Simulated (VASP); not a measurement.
# BaF2 (Fm-3m) in VASP: notebook

BaF2 is run at these levels: PBE; tasks: single point.

Everything below comes from runs of VASP 6.6.1. Logs are shortened: lines on timing, memory, paths and dates and some standing lists are left out, and cuts for length are marked.

### Step 1. The cell of the first run

It takes space group Fm-3m (No. 225, cubic). Conventional cell: a = 6.116 Å, b = 6.116 Å, c = 6.116 Å, α = 90.00°, β = 90.00°, γ = 90.00°. Ba (site symmetry m-3m) has 8 F at 2.65 Å within 3.5 Å. F (site symmetry -43m) has 4 Ba at 2.65 Å and 6 F at 3.06 Å within 3.5 Å.

### Step 2. Single point, PBE (19.07 Å³/atom)

The input, INCAR:

```
ALGO = Normal
EDIFF = 1E-6
ENCUT = 600
GGA = PE
GGA_COMPAT = False
ISIF = 2
ISMEAR = -1
LASPH = True
LCHARG = False
LREAL = False
LWAVE = False
NBANDS = 19
NELM = 120
PREC = Accurate
SIGMA = 0.05
```

The input, KPOINTS:

```
k-points
0
Gamma
  8 8 8
```

The input, POSCAR:

```
BaF2
1.0
    0.0000000000      3.0581522964      3.0581522964
    3.0581522964      0.0000000000      3.0581522964
    3.0581522964      3.0581522964      0.0000000000
Ba F
1 2
Direct
    0.0000000000      0.0000000000      0.0000000000
    0.7500000000      0.7500000000      0.7500000000
    0.2500000000      0.2500000000      0.2500000000
```

Potentials or basis: VASP PAW PBE potentials, release 64 (Ba_sv, F).

On the command line:

```bash
> cat potpaw_PBE.64/Ba_sv/POTCAR potpaw_PBE.64/F/POTCAR > POTCAR
> mpirun -np 1 vasp_std > vasp.out
```

OUTCAR:

```text
EDIFF = 1E-6
   ENCUT = 600
   GGA = PE
   ISIF = 2
   ISMEAR = -1
   LASPH = True
   LREAL = False
   NELM = 120
   PREC = Accurate

 ion  position               nearest neighbor table
   1  0.000  0.000  0.000-   2 2.65   3 2.65   2 2.65   2 2.65   2 2.65   3 2.65   3 2.65   3 2.65

   2  0.750  0.750  0.750-   1 2.65   1 2.65   1 2.65   1 2.65
   3  0.250  0.250  0.250-   1 2.65   1 2.65   1 2.65   1 2.65

  LATTYP: Found a face centered cubic cell.
 ALAT       =     6.1163045928

  Lattice vectors:

 A1 = (   0.0000000000,   3.0581522964,   3.0581522964)
 A2 = (   3.0581522964,   0.0000000000,   3.0581522964)
 A3 = (   3.0581522964,   3.0581522964,   0.0000000000)

Analysis of symmetry for initial positions (statically):
=====================================================================
 Subroutine PRICEL returns:
 Original cell was already a primitive cell.

 Routine SETGRP: Setting up the symmetry group for a
 face centered cubic supercell.

 Subroutine GETGRP returns: Found 48 space group operations
 (whereof 48 operations were pure point group operations)
 out of a pool of 48 trial point group operations.

The static configuration has the point symmetry O_h .

Analysis of symmetry for dynamics (positions and initial velocities):
=====================================================================
 Subroutine PRICEL returns:
 Original cell was already a primitive cell.

 Routine SETGRP: Setting up the symmetry group for a
 face centered cubic supercell.

 Subroutine GETGRP returns: Found 48 space group operations
 (whereof 48 operations were pure point group operations)
 out of a pool of 48 trial point group operations.

The dynamic configuration has the point symmetry O_h .

 Subroutine INISYM returns: Found 48 space group operations
 (whereof 48 operations are pure point group operations),
 and found     1 'primitive' translations

----------------------------------------------------------------------------------------

                                     Primitive cell

  volume of cell :      57.2015

  direct lattice vectors                    reciprocal lattice vectors
     0.000000000  3.058152296  3.058152296    -0.163497417  0.163497417  0.163497417
     3.058152296  0.000000000  3.058152296     0.163497417 -0.163497417  0.163497417
     3.058152296  3.058152296  0.000000000     0.163497417  0.163497417 -0.163497417

  length of vectors
     4.324880453  4.324880453  4.324880453     0.283185832  0.283185832  0.283185832

  position of ions in fractional coordinates (direct lattice)
     0.000000000  0.000000000  0.000000000
     0.750000000  0.750000000  0.750000000
     0.250000000  0.250000000  0.250000000

  ion indices of the primitive-cell ions
   primitive index   ion index
                 1           1
                 2           2
                 3           3

----------------------------------------------------------------------------------------

 KPOINTS: k-points

Automatic generation of k-mesh.
 Grid dimensions read from file:
 generate k-points for:    8    8    8

 Generating k-lattice:

  Cartesian coordinates                     Fractional coordinates (reciprocal lattice)
    -0.020437177  0.020437177  0.020437177     0.125000000  0.000000000  0.000000000
     0.020437177 -0.020437177  0.020437177     0.000000000  0.125000000  0.000000000
     0.020437177  0.020437177 -0.020437177     0.000000000  0.000000000  0.125000000

  Length of vectors
     0.035398229  0.035398229  0.035398229

  Shift w.r.t. Gamma in fractional coordinates (k-lattice)
     0.000000000  0.000000000  0.000000000

 Subroutine IBZKPT returns following result:
 ===========================================

 Found     29 irreducible k-points:

 Following reciprocal coordinates:
            Coordinates               Weight
  0.000000  0.000000  0.000000      1.000000
  0.125000  0.000000  0.000000      8.000000
  0.250000  0.000000  0.000000      8.000000
  0.375000  0.000000  0.000000      8.000000
  0.500000  0.000000  0.000000      4.000000
  0.125000  0.125000  0.000000      6.000000
[... 16 lines left out ...]
  0.500000  0.250000  0.125000     48.000000
 -0.375000  0.250000  0.125000     24.000000
 [... further k-points ...]
   k-points           NKPTS =     29   k-points in BZ     NKDIM =     29   number of bands    NBANDS=     19
   number of dos      NEDOS =    301   number of ions     NIONS =      3
   total plane-waves  NPLWV =  46656
   dimension x,y,z NGX =    36 NGY =   36 NGZ =   36
   dimension x,y,z NGXF=    72 NGYF=   72 NGZF=   72
   ions per type =               1   2
   NGX,Y,Z   is equivalent  to a cutoff of  13.84, 13.84, 13.84 a.u.
   NGXF,Y,Z  is equivalent  to a cutoff of  27.68, 27.68, 27.68 a.u.
 SYSTEM =  unknown system
   PREC   = accura    normal or accurate (medium, high low for compatibility)
   ISTART =      0    job   : 0-new  1-cont  2-samecut
   ICHARG =      2    charge: 1-file 2-atom 10-const
   ISPIN  =      1    spin polarized calculation?
   LNONCOLLINEAR =      F non collinear calculations
   LSORBIT =      F    spin-orbit coupling
   LASPH  =      T    aspherical Exc in radial PAW
   ENCUT  =  600.0 eV  44.10 Ry    6.64 a.u.   8.64  8.64  8.64*2*pi/ulx,y,z
   NELM   =    120;   NELMIN=  2; NELMDL= -5     # of ELM steps
   EDIFF  = 0.1E-05   stopping-criterion for ELM
   LREAL  =      F    real-space projection
   EDIFFG = 0.1E-04   stopping-criterion for IOM
   NSW    =      0    number of steps for IOM
   IBRION =     -1    ionic relax: 0-MD 1-quasi-New 2-CG
   NFREE  =      0    steps in history (QN), initial steepest desc. (CG)
   ISIF   =      2    stress and relaxation
   ISYM   =      2    0-nonsym 1-usesym 2-fastsym
   POTIM  = 0.5000    time-step for ionic-motion
   TEBEG  =    0.0;   TEEND  =   0.0 temperature during run
   PSTRESS=    0.0 pullay stress
   NELECT =      24.0000    total number of electrons
   NUPDOWN=      -1.0000    fix difference up-down
   EMIN   =  10.00;   EMAX   =-10.00  energy-range for DOS
   EFERMI =   0.00;   METHOD = LEGACY
   ISMEAR =    -1;   SIGMA  =   0.05  broadening in eV -4-tet -1-fermi 0-gaus
   EFERMI_NEDOS =   21; number of points for ismear=-14 and -15
   IALGO  =     38    algorithm
   IMIX   =      4    mixing-type and parameters
     AMIX     =   0.40;   BMIX     =  1.00
     AMIX_MAG =   1.60;   BMIX_MAG =  1.00
  volume/ion in A,a.u.               =      19.07       128.67
  Fermi-wavevector in a.u.,A,eV,Ry     =   1.225583  2.316016 20.436688  1.502054
  Thomas-Fermi vector in A             =   2.360616
   LORBIT       =      0    0 simple, 1 ext, 2 COOP (PROOUT), +10 PAW based schemes
   GGA     = PE    functional components
   LHFCALC =     F    Hartree Fock is set to
   AEXX    =    0.0000 exact exchange contribution
   IVDW    =     0    specifies the selected vdW correction
   LEPSILON=     F    determine dielectric tensor
   LRPA    =     F    only Hartree local field effects (RPA)
 non-spin polarized calculation
  energy-cutoff  :      600.00
  volume of cell :       57.20
 maximum number of plane-waves:      1926
   NGX = 17   NGY = 17   NGZ = 17

 number of electron      23.9999988 magnetization

 Free energy of the ion-electron system (eV)
  ---------------------------------------------------
  ext. energy  EPLUGINS =         0.00000000
  ---------------------------------------------------
  free energy    TOTEN  =       -17.05360009 eV

  energy without entropy =      -17.05360009  energy(sigma->0) =      -17.05360009

 E-fermi :  -0.6860     XC(G=0):  -8.8895

 val. band max:       -1.8956722492   @ k =  -0.2500   0.2500   0.0000
 cond. band min:       5.0435928808   @ k =   0.0000   0.0000   0.0000
 fundamental gap:      6.9392651301
 Fermi energy:        -0.6859636523

 k-point     1 :       0.0000    0.0000    0.0000
  band No.  band energies     occupation
      1     -24.9080      2.00000
      2     -20.9009      2.00000
      3     -20.7878      2.00000
      4      -9.6774      2.00000
      5      -9.6774      2.00000
      6      -9.6774      2.00000
[... 11 lines left out ...]
     18       9.8159      0.00000
     19      13.8194      0.00000

 k-point     2 :       0.1250    0.0000    0.0000
  band No.  band energies     occupation
      1     -24.8713      2.00000
      2     -20.9178      2.00000
      3     -20.8345      2.00000
      4      -9.7107      2.00000
      5      -9.7063      2.00000
      6      -9.7063      2.00000
[... 11 lines left out ...]
     18       9.8274      0.00000
     19      13.1484      0.00000

 k-point     3 :       0.2500    0.0000    0.0000
  band No.  band energies     occupation
      1     -24.7785      2.00000
      2     -20.9923      2.00000
      3     -20.9182      2.00000
      4      -9.7813      2.00000
      5      -9.7740      2.00000
      6      -9.7740      2.00000
[... 11 lines left out ...]
     18       9.8717      0.00000
     19      12.1438      0.00000

 k-point     4 :       0.3750    0.0000    0.0000
  band No.  band energies     occupation
      1     -24.6790      2.00000
      2     -21.1181      2.00000
      3     -20.9576      2.00000
      4      -9.8404      2.00000
      5      -9.8387      2.00000
      6      -9.8387      2.00000
[... 11 lines left out ...]
     18       9.9461      0.00000
     19      12.0213      0.00000

 k-point     5 :       0.5000    0.0000    0.0000
  band No.  band energies     occupation
      1     -24.6355      2.00000
      2     -21.1756      2.00000
      3     -20.9709      2.00000
      4      -9.8647      2.00000
      5      -9.8647      2.00000
      6      -9.8620      2.00000
[... 11 lines left out ...]
     18       9.9892      0.00000
     19      12.4549      0.00000
[... 334 lines left out ...]
      2     -21.2597      2.00000
      3     -21.0404      2.00000
      4     -10.1377      2.00000
      5     -10.1377      2.00000
      6      -9.4779      2.00000
[... 11 lines left out ...]
     18      11.4115      0.00000
     19      13.4623      0.00000

 k-point    22 :       0.3750    0.2500    0.1250
  band No.  band energies     occupation
      1     -24.7061      2.00000
      2     -21.0322      2.00000
      3     -20.9986      2.00000
      4      -9.9092      2.00000
      5      -9.8971      2.00000
      6      -9.6707      2.00000
[... 11 lines left out ...]
     18      10.2279      0.00000
     19      12.8021      0.00000

 k-point    23 :       0.5000    0.2500    0.1250
  band No.  band energies     occupation
      1     -24.6231      2.00000
      2     -21.1231      2.00000
      3     -21.0436      2.00000
      4      -9.9854      2.00000
      5      -9.8983      2.00000
      6      -9.7442      2.00000
[... 11 lines left out ...]
     18      10.7108      0.00000
     19      12.5237      0.00000

 k-point    24 :      -0.3750    0.2500    0.1250
  band No.  band energies     occupation
      1     -24.5872      2.00000
      2     -21.1640      2.00000
      3     -21.0607      2.00000
      4     -10.0158      2.00000
      5      -9.8370      2.00000
      6      -9.8356      2.00000
[... 11 lines left out ...]
     18      10.9829      0.00000
     19      12.4623      0.00000

 [... further k-points ...]
[... 5 lines left out ...]
  --------------------------------------------------------------------------------------
  -------------------------------------------------------------------------------------
  Total        1.8529100      1.8529100      1.8529100      0.0000000     -0.0000000     -0.0000000
  in kB       51.8988320     51.8988320     51.8988320      0.0000000     -0.0000000     -0.0000000
  external PRESSURE =      51.8988320 kB  Pullay stress =       0.0000000 kB

 VOLUME and BASIS-vectors are now :
 -----------------------------------------------------------------------------
  energy-cutoff  :      600.00
  volume of cell :       57.20
      direct lattice vectors                 reciprocal lattice vectors
     0.000000000  3.058152296  3.058152296    -0.163497417  0.163497417  0.163497417
     3.058152296  0.000000000  3.058152296     0.163497417 -0.163497417  0.163497417
     3.058152296  3.058152296  0.000000000     0.163497417  0.163497417 -0.163497417

 POSITION                                       TOTAL-FORCE (eV/Angst)
 -----------------------------------------------------------------------------------
      0.00000      0.00000      0.00000         0.000000      0.000000      0.000000
      4.58723      4.58723      4.58723        -0.000000     -0.000000      0.000000
      1.52908      1.52908      1.52908        -0.000000      0.000000     -0.000000
 -----------------------------------------------------------------------------------
    total drift:                                0.000000      0.000000      0.000000

  FREE ENERGIE OF THE ION-ELECTRON SYSTEM (eV)
  ---------------------------------------------------
  free  energy   TOTEN  =       -17.0536000924 eV

  energy  without entropy=      -17.0536000924  energy(sigma->0) =      -17.05360009
```

Wall time 28 s (1 thread of Intel Xeon Platinum 8259CL at 2.50GHz (Skylake/Cascade Lake), shared host); peak memory 0.22 GiB.

Results:

```
Free energy            : -17.0536 eV
Pressure               : 5.2 GPa
Band gap on the k mesh : 6.94 eV (least direct gap 7.04 eV)
```

Caveat: the cell stands under pressure; spin-orbit coupling is left out, which moves the levels of the heavy elements. A k mesh can miss the band edges.

### Step 3. Single point, PBE (19.46 Å³/atom)

This run uses another cell than the first one, of 19.46 Å³/atom.

The input, INCAR:

```
SYSTEM = BaF2
ALGO = Normal
EDIFF = 1E-6
ENCUT = 600
GGA = PE
GGA_COMPAT = .False.
ISIF = 2
ISMEAR = -1
LASPH = .True.
LCHARG = .True.
LELF = .True.
LREAL = .False.
LVHAR = .True.
LWAVE = .False.
NBANDS = 19
NELM = 120
PREC = Accurate
SIGMA = 0.05
```

The input, KPOINTS:

```
k-points
0
Gamma
  8 8 8
  0 0 0
```

The input, POSCAR:

```
BaF2
1.0
    0.0000000000      3.0792436684      3.0792436684
    3.0792436684      0.0000000000      3.0792436684
    3.0792436684      3.0792436684      0.0000000000
Ba F
1 2
Direct
    0.0000000000      0.0000000000      0.0000000000
    0.7500000000      0.7500000000      0.7500000000
    0.2500000000      0.2500000000      0.2500000000
```

Potentials or basis: VASP PAW PBE potentials, release 64 (Ba_sv, F).

On the command line:

```bash
> cat potpaw_PBE.64/Ba_sv/POTCAR potpaw_PBE.64/F/POTCAR > POTCAR
> mpirun -np 1 vasp_std > vasp.out
```

OUTCAR:

```text
SYSTEM = BaF2
   EDIFF = 1E-6
   ENCUT = 600
   GGA = PE
   ISIF = 2
   ISMEAR = -1
   LASPH = .True.
   LREAL = .False.
   NELM = 120
   PREC = Accurate

 ion  position               nearest neighbor table
   1  0.000  0.000  0.000-   2 2.67   2 2.67   2 2.67   2 2.67   3 2.67   3 2.67   3 2.67   3 2.67

   2  0.750  0.750  0.750-   1 2.67   1 2.67   1 2.67   1 2.67
   3  0.250  0.250  0.250-   1 2.67   1 2.67   1 2.67   1 2.67

  LATTYP: Found a face centered cubic cell.
 ALAT       =     6.1584873368

  Lattice vectors:

 A1 = (   0.0000000000,   3.0792436684,   3.0792436684)
 A2 = (   3.0792436684,   0.0000000000,   3.0792436684)
 A3 = (   3.0792436684,   3.0792436684,   0.0000000000)

Analysis of symmetry for initial positions (statically):
=====================================================================
 Subroutine PRICEL returns:
 Original cell was already a primitive cell.

 Routine SETGRP: Setting up the symmetry group for a
 face centered cubic supercell.

 Subroutine GETGRP returns: Found 48 space group operations
 (whereof 48 operations were pure point group operations)
 out of a pool of 48 trial point group operations.

[... 157 lines left out ...]
  ext. energy  EPLUGINS =         0.00000000
  ---------------------------------------------------
  free energy    TOTEN  =       -17.08857962 eV

  energy without entropy =      -17.08857962  energy(sigma->0) =      -17.08857962

 E-fermi :  -0.7401     XC(G=0):  -8.7937

 val. band max:       -1.9869962933   @ k =  -0.2500   0.2500   0.0000
 cond. band min:       4.8640095196   @ k =   0.0000   0.0000   0.0000
 fundamental gap:      6.8510058128
 Fermi energy:        -0.7401472707

 k-point     1 :       0.0000    0.0000    0.0000
  band No.  band energies     occupation
      1     -25.0395      2.00000
      2     -20.9544      2.00000
      3     -20.8763      2.00000
      4      -9.8455      2.00000
      5      -9.8455      2.00000
      6      -9.8455      2.00000
[... 505 lines left out ...]
      6      -9.9928      2.00000
[... 11 lines left out ...]
     18      10.7438      0.00000
     19      12.1472      0.00000

 [... further k-points ...]
[... 5 lines left out ...]
  --------------------------------------------------------------------------------------
  -------------------------------------------------------------------------------------
  Total        1.3309546      1.3309546      1.3309546     -0.0000000      0.0000000      0.0000000
  in kB       36.5183918     36.5183918     36.5183918     -0.0000000      0.0000000      0.0000000
  external PRESSURE =      36.5183918 kB  Pullay stress =       0.0000000 kB

 VOLUME and BASIS-vectors are now :
 -----------------------------------------------------------------------------
  energy-cutoff  :      600.00
  volume of cell :       58.39
      direct lattice vectors                 reciprocal lattice vectors
     0.000000000  3.079243668  3.079243668    -0.162377536  0.162377536  0.162377536
     3.079243668  0.000000000  3.079243668     0.162377536 -0.162377536  0.162377536
     3.079243668  3.079243668  0.000000000     0.162377536  0.162377536 -0.162377536

 POSITION                                       TOTAL-FORCE (eV/Angst)
 -----------------------------------------------------------------------------------
      0.00000      0.00000      0.00000         0.000000      0.000000      0.000000
      4.61887      4.61887      4.61887        -0.000000     -0.000000     -0.000000
      1.53962      1.53962      1.53962         0.000000      0.000000      0.000000
 -----------------------------------------------------------------------------------
    total drift:                                0.000000      0.000000      0.000000

  FREE ENERGIE OF THE ION-ELECTRON SYSTEM (eV)
  ---------------------------------------------------
  free  energy   TOTEN  =       -17.0885796250 eV

  energy  without entropy=      -17.0885796250  energy(sigma->0) =      -17.08857962
```

OSZICAR:

```text
N       E                     dE             d eps       ncg     rms          rms(c)
DAV:   1     0.156828378353E+03    0.15683E+03   -0.13887E+04  1102   0.132E+03
DAV:   2    -0.106357100200E+02   -0.16746E+03   -0.16265E+03  1346   0.279E+02
DAV:   3    -0.187114994657E+02   -0.80758E+01   -0.80382E+01  1405   0.607E+01
DAV:   4    -0.188415602989E+02   -0.13006E+00   -0.12990E+00  1269   0.759E+00
DAV:   5    -0.188453655107E+02   -0.38052E-02   -0.38050E-02  1390   0.101E+00    0.866E+00
DAV:   6    -0.170658622917E+02    0.17795E+01   -0.74500E+00  1153   0.216E+01    0.435E+00
DAV:   7    -0.170617617369E+02    0.41006E-02   -0.29961E-01  1234   0.415E+00    0.227E+00
DAV:   8    -0.170796612309E+02   -0.17899E-01   -0.65067E-02  1119   0.273E+00    0.324E-01
DAV:   9    -0.170855817323E+02   -0.59205E-02   -0.12656E-02  1200   0.803E-01    0.139E-01
DAV:  10    -0.170885719627E+02   -0.29902E-02   -0.33720E-03  1172   0.395E-01    0.429E-02
DAV:  11    -0.170885676212E+02    0.43415E-05   -0.29612E-04  1299   0.135E-01    0.272E-02
DAV:  12    -0.170885790412E+02   -0.11420E-04   -0.78640E-05  1150   0.627E-02    0.323E-03
DAV:  13    -0.170885796250E+02   -0.58377E-06   -0.12087E-06  1116   0.901E-03
   1 F= -.17088580E+02 E0= -.17088580E+02  d E =-.105838E-10
```

It took 29 s on 1 thread of Intel Xeon Platinum 8259CL at 2.50GHz (Skylake/Cascade Lake), shared host; peak memory 0.22 GiB.

What came out:

- Free energy: -17.0886 eV
- Pressure: 3.7 GPa
- Band gap on the k mesh: 6.85 eV (least direct gap 6.94 eV)

Caveat: the cell stands under pressure; spin-orbit coupling is left out, which moves the levels of the heavy elements. A k mesh can miss the band edges.

[end of part 1 of 2]
